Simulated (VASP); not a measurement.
A run of VASP 6.6.1:

Contents of POSCAR:

```
As
1.0
    1.8681737204      1.0785906003      3.4904769752
   -1.8681737204      1.0785906003      3.4904769752
    0.0000000000     -2.1571812007      3.4904769752
As
2
Direct
    0.2260000000      0.2260000000      0.2260000000
    0.7740000000      0.7740000000      0.7740000000
```

INCAR.step1

```
PREC = Accurate
ENCUT = 520
EDIFF = 1E-5
ISMEAR = -1
SIGMA = 0.05
LREAL = F
LASPH = T
NELM = 60
ALGO = Normal
ISIF = 2
LWAVE = T
LCHARG = F
NBANDS = 12
GGA = PE
```

Contents of INCAR.step2:

```
PREC = Accurate
ENCUT = 520
EDIFF = 1E-7
ISMEAR = -1
SIGMA = 0.05
LREAL = F
LASPH = T
NELM = 60
ALGO = Normal
ISIF = 2
LWAVE = F
LCHARG = F
GGA = PE
LHFCALC = T
AEXX = 0.25
PRECFOCK = Normal
NBANDS = 12
ISTART = 1
```

File KPOINTS:

```
regular mesh
0
Gamma
  6 6 6
```

Potentials or basis: VASP PAW PBE potentials, release 64 (As).

Run with:

```bash
$ cat potpaw_PBE.64/As/POTCAR > POTCAR
$ cp INCAR.step1 INCAR
$ mpirun -np 1 vasp_std > vasp.out
$ cp INCAR.step2 INCAR
$ mpirun -np 1 vasp_std > vasp.out
```

Hardware: 1 thread of Intel(R) Xeon(R) Platinum 8559C (Emerald Rapids), with other jobs on the host.

Task: Estimate the wall time of this run.

Result: Run time: 28 min on 1 thread of Intel(R) Xeon(R) Platinum 8559C (Emerald Rapids), on a shared host, peak memory 0.2 GiB. Counts: k points 32.
